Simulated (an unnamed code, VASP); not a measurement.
# Si48H20CO: VASP beside the unnamed code

```
Si H O C
1.0
     7.68059    7.68059    0.00000
    -7.68059    7.68059    0.00000
     0.00000    0.00000   23.42765
Si H O C
48 20 1 1
Cartesian
  2.8349 7.6724 9.6239
  0.9834 11.5396 9.5778
  -7.0459 7.6847 10.3907
  0.9911 3.8239 9.5800
  3.2275 11.5253 10.2595
  -4.6956 7.6852 9.7941
  3.2298 3.8135 10.2728
  0.5689 7.6835 10.2808
  3.7293 9.6934 8.8357
  0.1170 13.5818 8.8797
  0.1191 1.7852 8.8758
  0.1055 5.8609 8.8186
  -3.9583 5.6761 8.8111
  -3.9591 9.6850 8.7985
  3.7297 5.6477 8.8485
  0.1051 9.5019 8.8126
  -1.9078 1.9069 7.6234
  -5.7604 5.7680 7.3189
  1.9177 1.9166 7.3125
  1.9222 5.7662 7.3047
  -1.9246 5.7564 7.5983
  -1.9238 9.6043 7.5923
  5.7696 5.7720 7.6272
  1.9204 9.5993 7.2989
  5.7325 7.6794 6.2084
  1.9391 11.5331 6.0079
  -5.7892 7.6809 5.9990
  1.9390 3.8347 6.0070
  -1.8910 3.8272 6.2099
  -1.9467 7.6791 6.1973
  -1.8907 11.5355 6.2087
  1.9031 7.6818 5.9919
  3.8645 7.6806 4.7386
  -0.0188 11.5231 4.7440
  -0.0666 -0.0007 4.7461
  -0.0193 3.8393 4.7439
  -3.7804 3.8403 4.7530
  -3.8250 7.6803 4.7423
  3.9002 3.8409 4.7527
  -0.0611 7.6800 4.7452
  3.8403 9.6007 3.4089
  0.0000 13.4410 3.4089
  0.0000 1.9201 3.4089
  0.0000 5.7604 3.4089
  -3.8403 5.7604 3.4089
  -3.8403 9.6007 3.4089
  3.8403 5.7604 3.4089
  0.0000 9.6007 3.4089
  5.0174 9.6007 2.5000
  2.6632 9.6007 2.5000
  1.1771 13.4410 2.5000
  -1.1771 13.4410 2.5000
  1.1771 1.9201 2.5000
  -1.1771 1.9201 2.5000
  1.1771 5.7604 2.5000
  -1.1771 5.7604 2.5000
  -2.6632 5.7604 2.5000
  -5.0174 5.7604 2.5000
  -2.6632 9.6007 2.5000
  -5.0174 9.6007 2.5000
  5.0174 5.7604 2.5000
  2.6632 5.7604 2.5000
  1.1771 9.6007 2.5000
  -1.1771 9.6007 2.5000
  -2.7637 7.7782 11.3354
  -3.8530 5.8451 12.3154
  -5.1478 7.0131 12.7561
  -3.5056 7.1999 13.4790
  -3.7317 7.7880 11.4945
  -4.0732 6.8823 12.5989
```

Alike in both runs: task single point; functional PBE; dispersion D4; k mesh 1 × 1 × 1; occupations gaussian, width 0.03 eV; no spin polarisation.

|  | VASP | unnamed code |
| --- | --- | --- |
| version | VASP 6.6.1 | unnamed code |
| potentials or method | VASP PAW PBE potentials, release 64 (Si, H, O, C) | scalar-relativistic, plane waves, PAW |
| plane-wave cutoff (eV) | 520 | 420 |
| valence electrons in the cell | 222 | 222 |

|  | VASP | unnamed code | unnamed code less VASP |
| --- | --- | --- | --- |
| rms of the force components (eV/Å) | 0.102 | 0.099 | -0.0022 |

How long it took:

|  | VASP | unnamed code |
| --- | --- | --- |
| wall time | not given | 5.5 s |
| run on | 1 core | 4 threads |
| processor | virtual AMD Turin | AMD EPYC 7R13 (Zen 3) |
| GPUs | none | 1 NVIDIA H100 GPU |
| launch command | `mpirun -np 1 vasp_gam > vasp.out` | not recorded |

Each time is that of a single run on a host shared with other jobs, which can slow it. A run may also have computed things that aren't shown. The unnamed code was a development build.
